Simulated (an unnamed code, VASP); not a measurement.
One calculation of Zn, two programs

```xyz
3
Lattice="4.4536 0.0000 0.0000 -2.2268 3.8570 0.0000 0.0000 0.0000 2.7128" Properties=species:S:1:pos:R:3 pbc="T T T"
Zn    2.2268    3.8570    0.0000
Zn    0.0000    2.5713    1.3564
Zn    2.2268    1.2857    1.3564
```

Alike in both runs: task single point; functional LDA; k mesh 10 × 10 × 14; occupations fermi-dirac, width 0.1 eV; no spin polarisation.

|  | VASP | unnamed code |
| --- | --- | --- |
| version | VASP 6.6.1 | unnamed code |
| potentials or method | VASP PAW LDA potentials, release 64 (Zn), cutoff 520 eV | plane waves (420 eV) with PAW, scalar-relativistic |
| valence electrons in the cell | 36 | 36 |

The unnamed code gave:

```
pressure (GPa)                                                : -7.9
traceless stress, the component that is largest in VASP (GPa) : 0.74
```

Q: Which values does VASP return?

A: Pressure (GPa): -7.6; traceless stress, the component that is largest in VASP (GPa): 0.71.

LDA's correlation is that of Perdew and Zunger in VASP and of Perdew and Wang (1992) in the unnamed code.
